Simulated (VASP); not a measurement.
# Co3Ni5BRu15 in VASP: further runs

The runs below take Co3Ni5BRu15 through single point, with PBE.

All numbers are computed with VASP 6.6.1; they aren't measurements. Logs are shortened: lines on timing, memory, paths and dates and some standing lists are left out, and cuts for length are marked.

### Step 1. The cell of the first run

The cell holds a disordered packing, 24 atoms: a = 6.661 Å, b = 7.116 Å, c = 6.538 Å, α = 90.26°, β = 85.78°, γ = 82.93°.

### Step 2. Single point, PBE

Input file INCAR:

```
SYSTEM = Co3Ni5BRu15
ALGO = Normal ; EDIFF = 1E-6
ENCUT = 420 ; GGA = PE
GGA_COMPAT = .False. ; ISIF = 2
ISMEAR = -1 ; ISYM = -1
LASPH = .True. ; LCHARG = .True.
LELF = .True. ; LREAL = Auto
LVHAR = .True. ; LWAVE = .False.
NBANDS = 163 ; NELM = 120
PREC = Accurate ; SIGMA = 0.2077
```

Input file KPOINTS:

```
explicit points
1
Reciprocal
  0.25000000   0.25000000   0.25000000 1
```

Input file POSCAR:

```
Co3Ni5BRu15
1.0
    6.6433420000      0.4249620000      0.2441070000
    0.4249620000      7.1034400000     -0.0231330000
    0.2441070000     -0.0231330000      6.5337520000
Ru Ni Co B
15 5 3 1
Direct
    0.4005118289      0.3847209459      0.0068501236
    0.5982221964      0.3801732199      0.3130315202
    0.9032745179      0.6622148129      0.2306460947
    0.7292530492      0.2078497118      0.8823235735
    0.6490899018      0.9640291001      0.1976144023
    0.2997016513      0.1297435642      0.3785690193
    0.8767289233      0.8895594069      0.7908334308
    0.0862620834      0.1255511114      0.8076295512
    0.8562625386      0.1269491182      0.4687885360
    0.0461327785      0.2975288389      0.1490482651
    0.9603017986      0.5437895686      0.8398973657
    0.6157641388      0.6733843346     -0.0021364351
    0.6523041810      0.5561749570      0.6396457929
    0.4696035325      0.0277439463      0.6648560109
    0.3532245758      0.3651204366      0.6646840498
    0.3356535150      0.7296700911      0.7038300636
    1.0062682860      0.4131645897      0.5117648487
    0.0544803339      0.9495981513      0.1073602156
    0.2334759020      0.7066248441      0.0487860957
    0.0968010249      0.8162217307      0.4469739362
    0.3432941899      0.0240337770      0.9982050832
    0.2669147796      0.4918155859      0.3357171199
    0.4764689641      0.7211826908      0.3697824328
    0.7713758441      0.8346680588      0.4955214298
```

Potentials or basis: VASP PAW PBE potentials, release 64 (Ru_pv, Ni, Co, B).

The run is started by

```
cat potpaw_PBE.64/Ru_pv/POTCAR potpaw_PBE.64/Ni/POTCAR potpaw_PBE.64/Co/POTCAR potpaw_PBE.64/B/POTCAR > POTCAR
mpirun -np 1 vasp_std > vasp.out
```

OUTCAR:

```text
SYSTEM = Co3Ni5BRu15
   EDIFF = 1E-6
   ENCUT = 420
   GGA = PE
   ISIF = 2
   ISMEAR = -1
   ISYM = -1
   LASPH = .True.
   LREAL = Auto
   NELM = 120
   PREC = Accurate

 ion  position               nearest neighbor table
   1  0.401  0.385  0.007-  15 2.29  22 2.35  19 2.43   4 2.47   2 2.47  10 2.62  21 2.64  12 2.64
                             6 3.12  13 3.16  16 3.17  11 3.28   8 3.29  14 3.34
   2  0.598  0.380  0.313-  22 2.25   1 2.47  23 2.48  13 2.54   9 2.60  15 2.73   6 2.84  12 2.95
                             5 3.02   3 3.05  10 3.08   4 3.09  17 3.13
   3  0.903  0.662  0.231-  24 2.18  20 2.34  19 2.48  18 2.50  12 2.53   5 2.59  17 2.63  11 2.67
                            10 2.69  22 2.71  23 2.90   2 3.05  13 3.19   7 3.31
   4  0.729  0.208  0.882-   8 2.39   7 2.41   1 2.47  14 2.75   5 2.76   9 2.81  13 2.96  10 2.96
                            11 3.00  15 3.07  21 3.07   2 3.09  18 3.12
   5  0.649  0.964  0.198-  24 2.32  23 2.43  12 2.48  21 2.49   3 2.59   6 2.67   9 2.67  18 2.71
                             4 2.76   7 2.97   2 3.02  14 3.21
   6  0.300  0.130  0.379-  14 2.33  10 2.53  22 2.58  15 2.58  21 2.58   5 2.67  17 2.72  20 2.77
                             2 2.84  18 2.89   9 2.97  23 3.00   8 3.05   1 3.12
   7  0.877  0.890  0.791-  24 2.15   8 2.32   4 2.41  11 2.48  18 2.52  20 2.61   9 2.71  12 2.75
                            14 2.95   5 2.97  16 3.14  13 3.15  19 3.17   3 3.31
   8  0.086  0.126  0.808-  21 2.24   7 2.32  18 2.34   4 2.39  10 2.52  14 2.66  15 2.73   9 2.78
                            17 2.85  11 2.99   6 3.05  16 3.13  20 3.21   1 3.29
   9  0.856  0.127  0.469-  24 2.23  17 2.40  20 2.56   2 2.60   5 2.67   7 2.71  10 2.73   8 2.78
                             4 2.81  18 2.83  14 2.96   6 2.97  13 3.34
  10  0.046  0.298  0.149-  18 2.48  17 2.49  22 2.51   8 2.52   6 2.53   1 2.62   3 2.69  21 2.72
                            11 2.73   9 2.73   4 2.96   2 3.08
  11  0.960  0.544  0.840-  17 2.32   7 2.48  13 2.51  12 2.51   3 2.67  19 2.72  10 2.73  15 2.92
                             8 2.99   4 3.00  16 3.05   1 3.28
  12  0.616  0.673  0.998-  13 2.47   5 2.48  11 2.51  19 2.53   3 2.53  23 2.54   1 2.64   7 2.75
                            16 2.77  21 2.90   2 2.95
  13  0.652  0.556  0.640-  16 2.32  24 2.40  23 2.42  12 2.47  11 2.51  17 2.53   2 2.54  15 2.54
                             4 2.96   7 3.15   1 3.16   3 3.19   9 3.34
  14  0.470  0.028  0.665-  21 2.28   6 2.33  16 2.41  15 2.43  24 2.48   8 2.66   4 2.75  23 2.90
                             7 2.95   9 2.96   5 3.21   1 3.34
  15  0.353  0.365  0.665-   1 2.29  22 2.42  14 2.43  13 2.54  17 2.57   6 2.58  16 2.59   2 2.73
                             8 2.73  11 2.92   4 3.07
  16  0.336  0.730  0.704-  23 2.31  13 2.32  19 2.32  14 2.41  20 2.43  15 2.59  12 2.77  21 2.85
                            22 3.03  11 3.05   8 3.13   7 3.14   1 3.17
  17  0.006  0.413  0.512-  22 2.15  11 2.32   9 2.40  10 2.49  13 2.53  15 2.57   3 2.63   6 2.72
                             8 2.85  20 3.03   2 3.13
  18  0.054  0.950  0.107-  19 1.99  21 2.13   8 2.34  20 2.44  10 2.48   3 2.50   7 2.52   5 2.71
                             9 2.83   6 2.89   4 3.12
  19  0.233  0.707  0.049-  18 1.99  16 2.32   1 2.43  22 2.43  21 2.47   3 2.48  12 2.53  11 2.72
                            23 2.75  20 2.77   7 3.17
  20  0.097  0.816  0.447-  24 2.16   3 2.34  16 2.43  18 2.44  22 2.52  23 2.55   9 2.56   7 2.61
                             6 2.77  19 2.77  17 3.03   8 3.21
  21  0.343  0.024  0.998-  18 2.13   8 2.24  14 2.28  19 2.47   5 2.49   6 2.58   1 2.64  10 2.72
                            16 2.85  12 2.90   4 3.07
  22  0.267  0.492  0.336-  17 2.15   2 2.25  23 2.29   1 2.35  15 2.42  19 2.43  10 2.51  20 2.52
                             6 2.58   3 2.71  16 3.03
  23  0.476  0.721  0.370-  22 2.29  16 2.31  24 2.41  13 2.42   5 2.43   2 2.48  12 2.54  20 2.55
                            19 2.75  14 2.90   3 2.90   6 3.00
  24  0.771  0.835  0.496-   7 2.15  20 2.16   3 2.18   9 2.23   5 2.32  13 2.40  23 2.41  14 2.48

IMPORTANT INFORMATION: All symmetrisations will be switched off!
NOSYMM: (Re-)initialisation of all symmetry stuff for point group C_1.

----------------------------------------------------------------------------------------

                                     Primitive cell

  volume of cell :     306.7200

  direct lattice vectors                    reciprocal lattice vectors
     6.643342000  0.424962000  0.244107000     0.151315808 -0.009070956 -0.005685414
     0.424962000  7.103440000 -0.023133000    -0.009070956  0.141322264  0.000839256
     0.244107000 -0.023133000  6.533752000    -0.005685414  0.000839256  0.153266800

  length of vectors
     6.661394288  7.116177884  6.538351364     0.151694034  0.141615568  0.153374510

  position of ions in fractional coordinates (direct lattice)
     0.400511829  0.384720946  0.006850124
     0.598222196  0.380173220  0.313031520
     0.903274518  0.662214813  0.230646095
     0.729253049  0.207849712  0.882323574
     0.649089902  0.964029100  0.197614402
     0.299701651  0.129743564  0.378569019
[... 16 lines left out ...]
     0.476468964  0.721182691  0.369782433
     0.771375844  0.834668059  0.495521430

  ion indices of the primitive-cell ions
   primitive index   ion index
                 1           1
                 2           2
                 3           3
                 4           4
                 5           5
                 6           6
[... 16 lines left out ...]
                23          23
                24          24

----------------------------------------------------------------------------------------

 KPOINTS: explicit points

Read explicit list of k-points.

 Found      1 k-points:

 Following reciprocal coordinates:
            Coordinates               Weight
  0.250000  0.250000  0.250000      1.000000
   k-points           NKPTS =      1   k-points in BZ     NKDIM =      1   number of bands    NBANDS=    163
   number of dos      NEDOS =    301   number of ions     NIONS =     24
   total plane-waves  NPLWV = 110592
   dimension x,y,z NGX =    48 NGY =   48 NGZ =   48
   dimension x,y,z NGXF=    96 NGYF=   96 NGZF=   96
   ions per type =              15   5   3   1
   NGX,Y,Z   is equivalent  to a cutoff of  11.98, 11.21, 12.20 a.u.
   NGXF,Y,Z  is equivalent  to a cutoff of  23.96, 22.43, 24.41 a.u.
 SYSTEM =  Co3Ni5BRu15
   PREC   = accura    normal or accurate (medium, high low for compatibility)
   ISTART =      0    job   : 0-new  1-cont  2-samecut
   ICHARG =      2    charge: 1-file 2-atom 10-const
   ISPIN  =      1    spin polarized calculation?
   LNONCOLLINEAR =      F non collinear calculations
   LSORBIT =      F    spin-orbit coupling
   LASPH  =      T    aspherical Exc in radial PAW
   ENCUT  =  420.0 eV  30.87 Ry    5.56 a.u.  11.13 11.89 10.93*2*pi/ulx,y,z
   NELM   =    120;   NELMIN=  2; NELMDL= -5     # of ELM steps
   EDIFF  = 0.1E-05   stopping-criterion for ELM
   LREAL  =      T    real-space projection
   EDIFFG = 0.1E-04   stopping-criterion for IOM
   NSW    =      0    number of steps for IOM
   IBRION =     -1    ionic relax: 0-MD 1-quasi-New 2-CG
   NFREE  =      0    steps in history (QN), initial steepest desc. (CG)
   ISIF   =      2    stress and relaxation
   ISYM   =     -1    0-nonsym 1-usesym 2-fastsym
   POTIM  = 0.5000    time-step for ionic-motion
   TEBEG  =    0.0;   TEEND  =   0.0 temperature during run
   PSTRESS=    0.0 pullay stress
   NELECT =     290.0000    total number of electrons
   NUPDOWN=      -1.0000    fix difference up-down
   EMIN   =  10.00;   EMAX   =-10.00  energy-range for DOS
   EFERMI =   0.00;   METHOD = LEGACY
   ISMEAR =    -1;   SIGMA  =   0.21  broadening in eV -4-tet -1-fermi 0-gaus
   EFERMI_NEDOS =   21; number of points for ismear=-14 and -15
   IALGO  =     38    algorithm
   IMIX   =      4    mixing-type and parameters
     AMIX     =   0.40;   BMIX     =  1.00
     AMIX_MAG =   1.60;   BMIX_MAG =  1.00
  volume/ion in A,a.u.               =      12.78        86.24
  Fermi-wavevector in a.u.,A,eV,Ry     =   1.606794  3.036400 35.127335  2.581786
  Thomas-Fermi vector in A             =   2.702925
   LORBIT       =      0    0 simple, 1 ext, 2 COOP (PROOUT), +10 PAW based schemes
   GGA     = PE    functional components
   LHFCALC =     F    Hartree Fock is set to
   AEXX    =    0.0000 exact exchange contribution
   IVDW    =     0    specifies the selected vdW correction
   LEPSILON=     F    determine dielectric tensor
   LRPA    =     F    only Hartree local field effects (RPA)
 non-spin polarized calculation
  energy-cutoff  :      420.00
  volume of cell :      306.72
 maximum number of plane-waves:      6002
 NGX is ok and might be reduce to    48

 number of electron     290.0000001 magnetization

 Free energy of the ion-electron system (eV)
  ---------------------------------------------------
  ext. energy  EPLUGINS =         0.00000000
  ---------------------------------------------------
  free energy    TOTEN  =      -182.04381045 eV

  energy without entropy =     -177.27689433  energy(sigma->0) =     -179.66035239

 E-fermi :  11.4154     XC(G=0): -13.5778

 val. band max:       11.4043369408   @ k =   0.2500   0.2500   0.2500
 cond. band min:      11.4282582379   @ k =   0.2500   0.2500   0.2500
 fundamental gap:      0.0239212971
 Fermi energy:        11.4153965699

 k-point     1 :       0.2500    0.2500    0.2500
  band No.  band energies     occupation
      1     -32.5735      2.00000
      2     -32.4881      2.00000
      3     -32.3118      2.00000
      4     -32.1331      2.00000
      5     -32.0673      2.00000
      6     -32.0308      2.00000
[... 149 lines left out ...]
    156      12.0631      0.08472
    157      12.0859      0.07622
 [bands above 157 left out]

------------------------ aborting loop because EDIFF is reached ----------------------------------------

  FORCE on cell =-STRESS in cart. coord.  units (eV):
  Direction    XX          YY          ZZ          XY          YZ          ZX
  --------------------------------------------------------------------------------------
  -------------------------------------------------------------------------------------
  Total       31.2155028     23.4186585     31.4840897     -5.0064931      6.4020774      3.1582406
  in kB      163.0567800    122.3293144    164.4597663    -26.1518341     33.4417850     16.4973328
  external PRESSURE =     149.9486202 kB  Pullay stress =       0.0000000 kB

 VOLUME and BASIS-vectors are now :
 -----------------------------------------------------------------------------
  energy-cutoff  :      420.00
  volume of cell :      306.72
      direct lattice vectors                 reciprocal lattice vectors
     6.643342000  0.424962000  0.244107000     0.151315808 -0.009070956 -0.005685414
     0.424962000  7.103440000 -0.023133000    -0.009070956  0.141322264  0.000839256
     0.244107000 -0.023133000  6.533752000    -0.005685414  0.000839256  0.153266800

 POSITION                                       TOTAL-FORCE (eV/Angst)
 -----------------------------------------------------------------------------------
      2.82590      2.90289      0.13363        -1.088006     -0.444862      0.529376
      4.21217      2.94752      2.18251         3.033180     -1.557052     -0.761718
      6.33848      5.08253      1.71216        -0.907273     -2.026540      0.985321
      5.14839      1.76594      5.93809        -1.740214      2.432194      0.293197
      4.77004      7.11919      1.42731         0.726424      1.689023      0.097238
      2.13857      1.04023      2.54363        -0.555409      0.019297     -1.311181
[... 16 lines left out ...]
      3.56209      5.31681      2.51569         0.361681      1.207908     -0.233280
      5.60018      6.24536      3.40660        -0.807868     -0.085348     -0.392866
 -----------------------------------------------------------------------------------
    total drift:                                0.002890      0.000729      0.003259

  FREE ENERGIE OF THE ION-ELECTRON SYSTEM (eV)
  ---------------------------------------------------
  free  energy   TOTEN  =      -182.0438104492 eV

  energy  without entropy=     -177.2768943251  energy(sigma->0) =     -179.66035239
```

Wall time 7.8 min (1 thread of Intel Xeon 8259CL, shared host); peak memory 0.35 GiB.

Results:

```
Free energy   : -182.0438 eV
Pressure      : 15.0 GPa
Largest force : 5.763 eV/Å
```

Forces on the atoms (eV/Å):
```
Ru  -1.088 -0.445  0.529
Ru   3.033 -1.557 -0.762
Ru  -0.907 -2.027  0.985
Ru  -1.740  2.432  0.293
Ru   0.726  1.689  0.097
Ru  -0.555  0.019 -1.311
Ru  -1.880 -3.200 -1.123
Ru   1.410  2.614 -3.065
Ru  -0.361 -0.324  0.333
Ru  -1.715  0.474 -1.248
Ru   1.929 -1.227  1.075
Ru  -1.099 -0.271  0.829
Ru   2.313  0.291 -0.802
Ru   3.895 -2.319 -0.263
Ru  -0.344  0.711 -1.433
Ni  -2.277  0.330  0.924
Ni  -1.018 -0.254  0.748
Ni  -4.424  2.396  2.811
Ni   1.789 -2.738 -0.123
Ni   0.956  0.572  0.965
Co   3.163  0.123  1.692
Co  -1.359  1.588 -0.527
Co   0.362  1.208 -0.233
B   -0.808 -0.085 -0.393
```

Levels at points of the mesh, in eV from the Fermi level:
```
           k point  band 142  band 143  band 144  band 145  band 146  band 147  band 148  band 149
(0.25, 0.25, 0.25)     -0.20     -0.14     -0.08     -0.01      0.01      0.07      0.12      0.17
```

Caveat: the atoms stand as in a frame of molecular dynamics.

(Part 1 of 2 ends here.)
